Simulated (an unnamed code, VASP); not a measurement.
## One calculation of Co, two programs

```
Co
1.0
     0.00000    2.60491    2.60491
     2.60491    0.00000    2.60491
     2.60491    2.60491    0.00000
Co
2
Direct
  0.12500 0.12500 0.12500
  0.87500 0.87500 0.87500
```

Alike in both runs: task single point; functional PBE; k mesh 12 × 12 × 12; occupations fermi-dirac, width 0.05 eV; collinear spin.

```csv
,VASP,unnamed code
version,VASP 6.6.1,unnamed code
potentials or method,"VASP PAW PBE potentials, release 64 (Co)","plane waves (420 eV) with PAW, scalar-relativistic"
plane-wave cutoff (eV),520,420
valence electrons in the cell,18,34
```

```csv
,VASP,unnamed code,unnamed code less VASP
pressure (GPa),-6.9,-6.5,+0.33
net moment per atom (μB),1.75,1.76,+0.006
size of the moment on the site where the two differ most (μB),1.76,1.79,+0.034
```

Site moments also hang on the region over which each program counts them. With one functional, cell and mesh, what is left measures potentials, basis and numerics. VASP's potentials hold 18 valence electrons a cell and the unnamed code's 34, so a difference there can come from the potentials and not from the codes.

Cost of the runs:

- unnamed code: 13 s of wall time on 1 thread of an Intel Xeon Platinum 8259CL (Skylake/Cascade Lake), started by `dft run input.yaml --threads 1 --pin off --max-ram 3584MiB --backend cpu --events-out ev --progress --plain --runs-dir out`.

Each time is that of a single run on a shared host, so it is rough. A time includes anything else that the run computed. The unnamed code was a development build.
